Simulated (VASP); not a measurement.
Write the native input for VASP 6.6.1 that does the following.

- Task: single point
- Functional: LDA
- Potentials or basis: VASP PAW LDA potentials, release 64 (Cr_pv)
- Cutoff: 520 eV
- k mesh: 12 × 12 × 7
- Occupations: fermi-dirac, width 0.03 eV
- Spin: no spin polarisation
- Dipole correction: no
- Further INCAR settings: ALGO = Normal; EDIFF = 1e-06; NBANDS = 19

The structure of Cr lies in POSCAR:

```
Cr
1.0
    2.6679911117      0.0000000000      0.0000000000
   -1.3339955559      2.3105480799      0.0000000000
    0.0000000000      0.0000000000      4.3352397947
Cr
2
Direct
    0.3333333333      0.6666666667      0.2500000000
    0.6666666667      0.3333333333      0.7500000000
```

This isn't the form of Cr at room conditions, which is bcc.

The input as run:

INCAR

```
ALGO = Normal
EDIFF = 1E-6
ENCUT = 520
ISIF = 2
ISMEAR = -1
LASPH = True
LCHARG = False
LREAL = False
LWAVE = False
NBANDS = 19
NELM = 60
PREC = Accurate
SIGMA = 0.03
```

KPOINTS

```
k-points
0
Gamma
  12 12 7
```

Potentials or basis: VASP PAW LDA potentials, release 64 (Cr_pv).

The run is started by

```bash
$ cat potpaw_LDA.64/Cr_pv/POTCAR > POTCAR
$ mpirun -np 1 vasp_std > vasp.out
```

It gave:

| Item | Value |
| --- | --- |
| Pressure | -34.2 GPa |
| Band gap on the k mesh | zero (bands 12 and 13 overlap by 0.99 eV) |

Caveat: the cell stands under tension; the run has no spin polarisation.

Wall time 11 s on 1 thread of Intel(R) Xeon(R) 6975P-C (Granite Rapids) (shared host), peak memory 0.14 GiB.
